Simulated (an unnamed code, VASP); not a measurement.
Two plane-wave programs on Al3S4I

```xyz
8
Lattice="5.3940 0.0000 0.0000 -2.6970 4.6713 0.0000 0.0000 0.0000 7.1043" Properties=species:S:1:pos:R:3 pbc="T T T"
Al    2.1070    0.0000    3.5522
Al   -1.0535    1.8247    3.5522
Al    1.6435    2.8467    3.5522
S     0.0000    3.1142    5.4164
S     0.0000    3.1142    1.6879
S     2.6970    1.5571    1.6879
S     2.6970    1.5571    5.4164
I     0.0000    0.0000    3.5522
```

Alike in both runs: task relaxation of cell and atoms; functional PBE; k mesh 3 × 3 × 2; occupations gaussian, width 0.15 eV; no spin polarisation.

|  | VASP | unnamed code |
| --- | --- | --- |
| version | VASP 6.6.1 | unnamed code |
| potentials or method | VASP PAW PBE potentials, release 64 (Al, S, I) | scalar-relativistic, plane waves, PAW |
| plane-wave cutoff (eV) | 600 | 420 |
| valence electrons in the cell | 40 | 50 |

|  | VASP | unnamed code | unnamed code less VASP |
| --- | --- | --- | --- |
| gap on the k mesh at the Fermi level, each at its own relaxed structure (eV) | 2.47 | 2.52 | +0.048 |
| relaxed volume (Å³/atom) | 30.30 | 30.55 | +0.252 |
| relaxed length of the cell vector where the two differ most in proportion (Å) | 7.421 | 7.528 | +0.1070 |

VASP's potentials hold 40 valence electrons a cell and the unnamed code's 50, so a difference there can come from the potentials and not from the codes.

The k mesh is coarse, so the values compare programs but aren't converged. Neither program's run includes spin-orbit coupling. Noted on VASP's run: the volume moved by over 15 %.

Cost of the runs:

- unnamed code: 8 s of wall time on 1 thread of an AMD EPYC 9R45 (Zen 5), started by `dft run input.yaml --threads 1 --pin off --max-ram 2560MiB --backend cpu --events-out ev --progress --plain --runs-dir out`.

Each run was timed once on a host shared with other jobs, which can slow it. The unnamed code's time covers its whole relaxation, of 7 steps. The unnamed code was a development build.
